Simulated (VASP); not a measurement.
# CuNiAu (P3m1) in VASP: single point with BLYP

Aim: the single point of CuNiAu with BLYP.

Program: VASP 6.6.1. These are calculated values, not measurements. Logs are shortened: lines on timing, memory, paths and dates and some standing lists are left out, and cuts for length are marked.

## 1. The cell of the first run

It takes space group P3m1 (No. 156, trigonal). The conventional cell has a = 2.746 Å, b = 2.746 Å, c = 6.341 Å, α = 90.00°, β = 90.00°, γ = 120.00°. Within 3.3 Å of Cu (site symmetry 3m) lie 3 Ni at 2.48 Å and 3 Au at 2.74 Å and 6 Cu at 2.75 Å. Ni (site symmetry 3m) has 3 Cu at 2.48 Å and 3 Au at 2.71 Å and 6 Ni at 2.75 Å within 3.3 Å. Within 3.6 Å of Au (site symmetry 3m) lie 3 Ni at 2.71 Å and 3 Cu at 2.74 Å and 6 Au at 2.75 Å.

## 2. Single point, BLYP

File INCAR:

```
PREC = Accurate ; ENCUT = 600
EDIFF = 1E-6 ; ISMEAR = 0
SIGMA = 0.1 ; LREAL = False
LASPH = True ; NELM = 120
ALGO = Normal ; ISIF = 2
LWAVE = False ; LCHARG = False
GGA = B5 ; ALDAX = 1.0
AGGAX = 1.0 ; AGGAC = 1.0
ALDAC = 0.0 ; ISYM = 0
NBANDS = 23 ; GGA_COMPAT = False
```

File KPOINTS:

```
Automatic mesh
0
Gamma
  4 5 2
```

File POSCAR:

```
CuNiAu
1.0
    2.7458229106      0.0000000000      0.0000000000
   -1.3729114553      2.3779523948      0.0000000000
    0.0000000000      0.0000000000      6.3409791168
Cu Ni Au
1 1 1
Direct
    0.0000000000      0.0000000000      0.3509230000
    0.6666666667      0.3333333333      0.6512210000
    0.3333333333      0.6666666667      0.9978560000
```

Potentials or basis: VASP PAW PBE potentials, release 64 (Cu, Ni, Au).

Launch:

```sh
$ cat potpaw_PBE.64/Cu/POTCAR potpaw_PBE.64/Ni/POTCAR potpaw_PBE.64/Au/POTCAR > POTCAR
$ mpirun -np 1 vasp_std > vasp.out
```

OUTCAR:

```text
PREC = Accurate
   ENCUT = 600
   EDIFF = 1E-6
   ISMEAR = 0
   LREAL = False
   LASPH = True
   NELM = 120
   ISIF = 2
   GGA = B5
   ISYM = 0

 ion  position               nearest neighbor table
   1  0.000  0.000  0.351-   2 2.48   2 2.48   2 2.48   3 2.74   3 2.74   3 2.74
   2  0.667  0.333  0.651-   1 2.48   1 2.48   1 2.48   3 2.71   3 2.71   3 2.71
   3  0.333  0.667  0.998-   2 2.71   2 2.71   2 2.71   1 2.74   1 2.74   1 2.74

IMPORTANT INFORMATION: All symmetrisations will be switched off!
NOSYMM: (Re-)initialisation of all symmetry stuff for point group C_1.

----------------------------------------------------------------------------------------

                                     Primitive cell

  volume of cell :      41.4030

  direct lattice vectors                    reciprocal lattice vectors
     2.745822911  0.000000000  0.000000000     0.364189546  0.210264933  0.000000000
    -1.372911455  2.377952395  0.000000000     0.000000000  0.420529865  0.000000000
     0.000000000  0.000000000  6.340979117     0.000000000  0.000000000  0.157704352

  length of vectors
     2.745822911  2.745822911  6.340979117     0.420529865  0.420529865  0.157704352

  position of ions in fractional coordinates (direct lattice)
     0.000000000  0.000000000  0.350923000
     0.666666667  0.333333333  0.651221000
     0.333333333  0.666666667  0.997856000

  ion indices of the primitive-cell ions
   primitive index   ion index
                 1           1
                 2           2
                 3           3

----------------------------------------------------------------------------------------

 KPOINTS: Automatic mesh

Automatic generation of k-mesh.
 Grid dimensions read from file:
 generate k-points for:    4    5    2

 Generating k-lattice:

  Cartesian coordinates                     Fractional coordinates (reciprocal lattice)
     0.091047387  0.052566233  0.000000000     0.250000000  0.000000000  0.000000000
     0.000000000  0.084105973  0.000000000     0.000000000  0.200000000  0.000000000
     0.000000000  0.000000000  0.078852176     0.000000000  0.000000000  0.500000000

  Length of vectors
     0.105132466  0.084105973  0.078852176

  Shift w.r.t. Gamma in fractional coordinates (k-lattice)
     0.000000000  0.000000000  0.000000000

 -----------------------------------------------------------------------------
|                                                                             |
|           W    W    AA    RRRRR   N    N  II  N    N   GGGG   !!!           |
|           W    W   A  A   R    R  NN   N  II  NN   N  G    G  !!!           |
[... 68 lines left out ...]
   NSW    =      0    number of steps for IOM
   IBRION =     -1    ionic relax: 0-MD 1-quasi-New 2-CG
   NFREE  =      0    steps in history (QN), initial steepest desc. (CG)
   ISIF   =      2    stress and relaxation
   ISYM   =      0    0-nonsym 1-usesym 2-fastsym
   POTIM  = 0.5000    time-step for ionic-motion
   TEBEG  =    0.0;   TEEND  =   0.0 temperature during run
   PSTRESS=    0.0 pullay stress
   NELECT =      32.0000    total number of electrons
   NUPDOWN=      -1.0000    fix difference up-down
   EMIN   =  10.00;   EMAX   =-10.00  energy-range for DOS
   EFERMI =   0.00;   METHOD = LEGACY
   ISMEAR =     0;   SIGMA  =   0.10  broadening in eV -4-tet -1-fermi 0-gaus
   EFERMI_NEDOS =   21; number of points for ismear=-14 and -15
   IALGO  =     38    algorithm
   IMIX   =      4    mixing-type and parameters
     AMIX     =   0.40;   BMIX     =  1.00
     AMIX_MAG =   1.60;   BMIX_MAG =  1.00
  volume/ion in A,a.u.               =      13.80        93.13
  Fermi-wavevector in a.u.,A,eV,Ry     =   1.502384  2.839093 30.710477  2.257156
  Thomas-Fermi vector in A             =   2.613631
   LORBIT       =      0    0 simple, 1 ext, 2 COOP (PROOUT), +10 PAW based schemes
   GGA     = B5    functional components
   LHFCALC =     F    Hartree Fock is set to
   AEXX    =    0.0000 exact exchange contribution
   IVDW    =     0    specifies the selected vdW correction
   LEPSILON=     F    determine dielectric tensor
   LRPA    =     F    only Hartree local field effects (RPA)
 non-spin polarized calculation
 Gauss-broadening in eV      SIGMA  =   0.10
  energy-cutoff  :      600.00
  volume of cell :       41.40
 maximum number of plane-waves:      1417
 NGX is ok and might be reduce to    24
   NGX = 11   NGY = 11   NGZ = 25

 number of electron      32.0000001 magnetization

 Free energy of the ion-electron system (eV)
  ---------------------------------------------------
  ext. energy  EPLUGINS =         0.00000000
  ---------------------------------------------------
  free energy    TOTEN  =        -9.53564944 eV

  energy without entropy =       -9.52185628  energy(sigma->0) =       -9.52875286

 E-fermi :   8.7801     XC(G=0): -12.0046

 val. band max:        8.7707380998   @ k =  -0.2500   0.4000   0.5000
 cond. band min:       8.8004349677   @ k =  -0.2500   0.2000   0.0000
 fundamental gap:      0.0296968678
 Fermi energy:         8.7800897770

 k-point     1 :       0.0000    0.0000    0.0000
  band No.  band energies     occupation
      1      -0.6524      2.00000
      2       1.6966      2.00000
      3       3.8709      2.00000
      4       3.8956      2.00000
      5       4.1703      2.00000
      6       5.2428      2.00000
[... 561 lines left out ...]
     22      19.1571      0.00000
     23      20.1407      0.00000

------------------------ aborting loop because EDIFF is reached ----------------------------------------

  FORCE on cell =-STRESS in cart. coord.  units (eV):
  Direction    XX          YY          ZZ          XY          YZ          ZX
  --------------------------------------------------------------------------------------
  -------------------------------------------------------------------------------------
  Total        2.3833182      4.1423668      2.4734647      0.0798348      0.1987973      0.0824500
  in kB       92.2275380    160.2976415     95.7159463      3.0893762      7.6928824      3.1905763
  external PRESSURE =     116.0803753 kB  Pullay stress =       0.0000000 kB

 VOLUME and BASIS-vectors are now :
 -----------------------------------------------------------------------------
  energy-cutoff  :      600.00
  volume of cell :       41.40
      direct lattice vectors                 reciprocal lattice vectors
     2.745822911  0.000000000  0.000000000     0.364189546  0.210264933  0.000000000
    -1.372911455  2.377952395  0.000000000     0.000000000  0.420529865  0.000000000
     0.000000000  0.000000000  6.340979117     0.000000000  0.000000000  0.157704352

 POSITION                                       TOTAL-FORCE (eV/Angst)
 -----------------------------------------------------------------------------------
      0.00000      0.00000      2.22520         0.010506      0.017647      0.113046
      1.37291      0.79265      4.12938         0.009929     -0.032044     -0.147537
     -0.00000      1.58530      6.32738        -0.020434      0.014397      0.034490
 -----------------------------------------------------------------------------------
    total drift:                                0.000043      0.000024      0.000712

  FREE ENERGIE OF THE ION-ELECTRON SYSTEM (eV)
  ---------------------------------------------------
  free  energy   TOTEN  =        -9.5356494373 eV

  energy  without entropy=       -9.5218562757  energy(sigma->0) =       -9.52875286
```

OSZICAR:

```text
N       E                     dE             d eps       ncg     rms          rms(c)
DAV:   1     0.230332645643E+03    0.23033E+03   -0.16492E+04  1020   0.223E+03
DAV:   2     0.149803657174E+01   -0.22883E+03   -0.21162E+03  1019   0.369E+02
DAV:   3    -0.112928579033E+02   -0.12791E+02   -0.11996E+02  1215   0.107E+02
DAV:   4    -0.114884040937E+02   -0.19555E+00   -0.19541E+00  1190   0.124E+01
DAV:   5    -0.114967665592E+02   -0.83625E-02   -0.83620E-02  1513   0.260E+00    0.136E+01
DAV:   6    -0.105019775616E+02    0.99479E+00   -0.13560E+01  1322   0.125E+02    0.118E+01
DAV:   7    -0.108257306810E+02   -0.32375E+00   -0.11939E+01  1326   0.873E+01    0.116E+01
DAV:   8    -0.954858747354E+01    0.12771E+01   -0.41040E+00  1267   0.602E+01    0.478E+00
DAV:   9    -0.955434897989E+01   -0.57615E-02   -0.34804E-01  1575   0.145E+01    0.233E+00
DAV:  10    -0.954122622955E+01    0.13123E-01   -0.10046E-01  1222   0.134E+01    0.807E-01
DAV:  11    -0.953623406408E+01    0.49922E-02   -0.33743E-02  1301   0.509E+00    0.305E-01
DAV:  12    -0.953587737829E+01    0.35669E-03   -0.24293E-03  1627   0.664E-01    0.167E-01
DAV:  13    -0.953567229016E+01    0.20509E-03   -0.10353E-03  1354   0.645E-01    0.543E-02
DAV:  14    -0.953565171431E+01    0.20576E-04   -0.11685E-04  1525   0.189E-01    0.164E-02
DAV:  15    -0.953564951369E+01    0.22006E-05   -0.12427E-05  1508   0.868E-02    0.407E-03
DAV:  16    -0.953564943727E+01    0.76427E-07   -0.42870E-07   597   0.184E-02
   1 F= -.95356494E+01 E0= -.95287529E+01  d E =-.137932E-01
```

Run time: 60 s. Hardware: 1 thread of Intel Xeon 8481C, shared host; peak memory 0.2 GiB.

What came out:

```
Free energy            : -9.5356 eV
Pressure               : 11.6 GPa
Largest force          : 0.151 eV/Å
Band gap on the k mesh : zero (bands 16 and 17 overlap by 2.72 eV)
```

Forces on the atoms (eV/Å):
```
Cu   0.011  0.018  0.113
Ni   0.010 -0.032 -0.148
Au  -0.020  0.014  0.034
```

Levels at points of the mesh, in eV from the Fermi level:
| k point | band 12 | band 13 | band 14 | band 15 | band 16 | band 17 | band 18 | band 19 | band 20 | band 21 |
| --- | --- | --- | --- | --- | --- | --- | --- | --- | --- | --- |
| (0.00, 0.00, 0.00) | -1.98 | -1.96 | -1.27 | -1.04 | -1.03 | -0.45 | -0.37 | 9.68 | 10.33 | 15.83 |
| (0.50, 0.00, 0.00) | -1.53 | -0.71 | -0.34 | -0.05 | 0.82 | 1.42 | 1.92 | 4.89 | 5.40 | 7.63 |
| (0.00, 0.00, 0.50) | -2.12 | -1.67 | -1.02 | -1.01 | -0.36 | -0.29 | 0.24 | 5.01 | 15.76 | 15.80 |
| (0.50, 0.00, 0.50) | -1.25 | -0.75 | -0.53 | -0.53 | -0.06 | 1.33 | 2.05 | 3.90 | 8.29 | 9.62 |

Caveat: the k points lie up to 0.61 Å⁻¹ apart, too coarse for converged energies and pressures of a metal; the PAW data sets were made with another functional, which shifts forces and pressure a little; spin-orbit coupling is left out, which moves the levels of the heavy elements.

The gap in the log of VASP goes by the Fermi energy; the results here count the filled bands.